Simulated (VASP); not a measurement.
Input of a VASP 6.6.1 run:

File INCAR:

```
ALGO     = Normal         # electronic algorithm
EDIFF    = 1E-6           # SCF threshold, eV
ENCUT    = 520            # plane-wave cutoff, eV
GGA      = PE             # functional
ISIF     = 2              # what is computed and relaxed
ISMEAR   = 0              # smearing method
LASPH    = True           # aspherical terms in the spheres
LCHARG   = False          # write CHGCAR
LREAL    = False          # projectors in reciprocal space
LWAVE    = False          # write WAVECAR
NBANDS   = 46             # bands
NELM     = 80             # most SCF steps
PREC     = Accurate       # precision mode
SIGMA    = 0.01           # smearing width, eV
```

File KPOINTS:

```
k-points
0
Gamma
  6 6 6
```

POSCAR

```
ZnCu2SnS4
1.0
   -2.7342380808      2.7342380808      5.4676678286
    2.7342380808     -2.7342380808      5.4676678286
    2.7342380808      2.7342380808     -5.4676678286
Cu Zn Sn S
2 1 1 4
Direct
    0.0000000000      0.0000000000      0.0000000000
    0.7500000000      0.2500000000      0.5000000000
    0.2500000000      0.7500000000      0.5000000000
    0.5000000000      0.5000000000      0.0000000000
    0.1042747315      0.6288744171      0.9919145733
    0.3711255829      0.3630401563      0.4754003144
    0.6369598437      0.1123601582      0.0080854267
    0.8876398418      0.8957252685      0.5245996856
```

Potentials or basis: VASP PAW PBE potentials, release 64 (Cu, Zn, Sn_d, S).

Launch:

```bash
$ cat potpaw_PBE.64/Cu/POTCAR potpaw_PBE.64/Zn/POTCAR potpaw_PBE.64/Sn_d/POTCAR potpaw_PBE.64/S/POTCAR > POTCAR
$ mpirun -np 1 vasp_std > vasp.out
```

Predict the band gap on the k mesh.

0.07 eV.

Estimate the largest force.

0.039 eV/Å.

Forces in eV/Å, atoms in the order of the input:
```
Cu   0.000  0.000  0.000
Cu   0.000  0.000  0.000
Zn   0.000  0.000  0.000
Sn   0.000  0.000  0.000
S   -0.014  0.033  0.016
S    0.033  0.014 -0.016
S    0.014 -0.033  0.016
S   -0.033 -0.014 -0.016
```

Caveat: semilocal functionals underestimate gaps, and a narrow one can read as zero; spin-orbit coupling is left out, which moves the levels of the heavy elements. A k mesh can miss the band edges.

Run time: the PBE single point behind this (8 atoms in its input) needed 5.5 min on one MPI rank of Intel Xeon Platinum 8488C (Sapphire Rapids). The host was shared with other jobs.
